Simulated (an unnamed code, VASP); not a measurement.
In3Se in VASP and in the unnamed code

```
CELL_PARAMETERS angstrom
4.77141 0.00000 0.00000
0.00000 4.70090 0.00000
0.00000 0.00000 4.70090
ATOMIC_POSITIONS crystal
In 0.00000 0.50000 0.50000
In 0.50000 0.00000 0.50000
In 0.50000 0.50000 0.00000
Se 0.00000 0.00000 0.00000
```

Change from the starting cell: strain +0.0150 x Voigt [1, 0, 0, 0, 0, 0], atoms carried along.

Alike in both runs: task single point; functional PBE; dispersion D3(BJ); k mesh 10 × 10 × 10; occupations gaussian, width 0.15 eV; no spin polarisation.

|  | VASP | unnamed code |
| --- | --- | --- |
| version | VASP 6.6.1 | unnamed code |
| potentials or method | VASP PAW PBE potentials, release 64 (In_d, Se) | scalar-relativistic, plane waves, PAW |
| plane-wave cutoff (eV) | 520 | 420 |
| valence electrons in the cell | 45 | 55 |

|  | VASP | unnamed code | unnamed code less VASP |
| --- | --- | --- | --- |
| gap on the k mesh at the Fermi level (eV) | none | none | - |
| pressure (GPa) | -0.6 | -0.5 | +0.02 |

A gap of «none» marks a metal or a gap that the smearing closes. VASP's potentials hold 45 valence electrons a cell and the unnamed code's 55, so a difference there can come from the potentials and not from the codes.

How long it took:

- unnamed code: 24 s of wall time on 1 thread of an Arm Neoverse V1, started by `dft run input.yaml --threads 1 --pin off --max-ram 2560MiB --backend cpu --events-out ev --progress --plain --runs-dir out`.

Each time is that of a single run on a host shared with other jobs, which can slow it. A run may also have computed things that aren't shown. The unnamed code was a development build.
